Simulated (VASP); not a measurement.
HgTe:

```
Hg Te
1.0
     4.65544    0.00000    0.00000
    -2.32772    4.03173    0.00000
     0.00000    0.00000   10.42319
Hg Te
3 3
Cartesian
  0.7359 1.2746 0.0000
  -1.5918 2.7571 6.9488
  3.1837 0.0000 3.4744
  1.1303 1.9577 5.2116
  -1.1974 2.0740 1.7372
  2.3949 0.0000 8.6860
```

* Program: VASP 6.6.1
* Task: relaxation of cell and atoms
* Functional: PBEsol
* Potentials or basis: VASP PAW PBE potentials, release 64 (Hg, Te)
* Cutoff: 600 eV
* k mesh: 6 × 6 × 4
* Occupations: gaussian, width 0.02 eV
* Spin: no spin polarisation

At the start: pressure -1.5 GPa; volume 32.61 Å³/atom.

**Question.** How do energy, volume and symmetry change on relaxing?

**Answer.** Over 22 steps the energy falls by 19.0 meV/atom and the volume is 29.93 Å³/atom (-8.2 %); space group P3_121 (No. 152, to 0.05 Å).

Step by step:
```
step  energy change (eV)  largest force (eV/Å)  pressure (GPa)  volume (Å³)
   1              0.0000                0.0395           -1.51       195.64
   2             -0.0325                0.3391            0.44       187.08
   3             -0.0345                0.2763            0.03       188.68
   4             -0.0452                0.2414            0.00       187.67
   5             -0.0695                0.1457            0.06       184.67
   6             -0.0844                0.1268            0.28       178.77
   7             -0.0870                0.1441           -0.64       181.40
   8             -0.0888                0.1145           -0.28       180.38
   9             -0.0954                0.0987           -0.15       179.87
  10             -0.1037                0.0616            0.11       178.63
  11             -0.1040                0.0516            0.19       178.30
  12             -0.1079                0.0397           -0.19       179.65
  13             -0.1081                0.0513           -0.30       180.10
  14             -0.1110                0.0353           -0.19       179.82
  15             -0.1135                0.0067            0.03       179.31
  16             -0.1136                0.0092            0.06       179.21
  17             -0.1138                0.0097            0.01       179.47
  18             -0.1139                0.0171           -0.07       179.79
  19             -0.1140                0.0103           -0.02       179.68
  20             -0.1140                0.0101           -0.01       179.64
  21             -0.1140                0.0101           -0.01       179.62
  22             -0.1140                0.0097            0.02       179.58
```

Final structure:
```xyz
6
Lattice="4.5174 0.0000 0.0000 -2.2587 3.9121 0.0000 0.0000 0.0000 10.1612" Properties=species:S:1:pos:R:3 pbc="T T T"
Hg    0.8142    1.4102    0.0000
Hg   -1.4445    2.5019    6.7742
Hg    2.8890    0.0000    3.3871
Te    1.0333    1.7897    5.0806
Te    3.2920    2.1224    1.6935
Te    2.4507    0.0000    8.4677
```

Caveat: the PAW data sets were made with another functional, which shifts forces and pressure a little.

Cost: the PBEsol cell relaxation behind this (6 atoms in its input) took 66 min of wall time on one MPI rank of AMD EPYC 7R43 (Zen 3). Command: `mpirun -np 1 vasp_std > vasp.out`. The host was shared, so the time is rough.
